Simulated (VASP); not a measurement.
Runs of VASP 6.6.1 on TiN. Symmetry: Fm-3m, No. 225, cubic system. The conventional cell has a = 4.366 Å, b = 4.366 Å, c = 4.366 Å, α = 90.00°, β = 90.00°, γ = 90.00°. Ti (site symmetry m-3m) has 6 N at 2.18 Å within 2.9 Å. Within 2.9 Å of N (site symmetry m-3m) lie 6 Ti at 2.18 Å. 

```csv
fixed moment (μB),pressure (GPa),moment (μB)
0.75,-22.4,0.75
1.0,(a),1.00
0.375,-25.3,0.38
0.5,-24.6,0.50
```

Alike in all rows: task single point; level PBEsol; potentials or basis VASP PAW PBE potentials, release 64 (Ti_sv, N); spin collinear; cell as given; k mesh 20 × 20 × 20; cutoff (eV) 520; smearing gaussian 0.15 eV.

Task: Estimate the missing entries.

Result: (a) -19.1.

Caveats: the cell stands under tension; the PAW data sets were made with another functional, which shifts forces and pressure a little; the total moment is fixed, so each spin has its own Fermi level and the state may be an excited one.

Time and hardware: 4 timed runs behind this (PBEsol single point; inputs of 2 atoms) took 2.4 to 2.5 min of wall time each, on one MPI rank of AMD EPYC 9R45 (Zen 5). Launch command: `mpirun -np 1 vasp_std > vasp.out`. The hosts were shared, so the times are rough.
